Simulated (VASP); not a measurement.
TiB, 4 atoms in the cell. It takes space group P6_3/mmc (No. 194, hexagonal). The conventional cell has a = 3.068 Å, b = 3.068 Å, c = 5.862 Å, α = 90.00°, β = 90.00°, γ = 120.00°. Within 3.1 Å of Ti (site symmetry -3m) lie 6 B at 2.30 Å and 8 Ti at 2.93 to 3.07 Å. Within 3.1 Å of B (site symmetry -6m2) lie 6 Ti at 2.30 Å and 6 B at 3.07 Å. 

```yaml
Program: VASP 6.6.1
Task: single point
Functional: PBEsol
Potentials_or_basis: VASP PAW PBE potentials, release 64 (Ti_sv, B)
Cutoff: 500 eV
k_mesh: 9 × 9 × 4
Occupations: fermi-dirac, width 0.05 eV
Spin: no spin polarisation
Dipole_correction: no
Further_INCAR_settings: ALGO = Normal; EDIFF = 1e-06; NBANDS = 23
```

Potentials or basis: VASP PAW PBE potentials, release 64 (Ti_sv, B).

Launch:

```console
$ cat potpaw_PBE.64/Ti_sv/POTCAR potpaw_PBE.64/B/POTCAR > POTCAR
$ mpirun -np 1 vasp_std > vasp.out
```

Hardware: 1 thread of Intel Xeon 8481C, with other jobs on the host.

Estimate the wall time of this run.

Wall time 17 s on 1 thread of Intel Xeon 8481C, on a shared host, peak memory 0.18 GiB. Counts: scf iterations 13, k points 36.
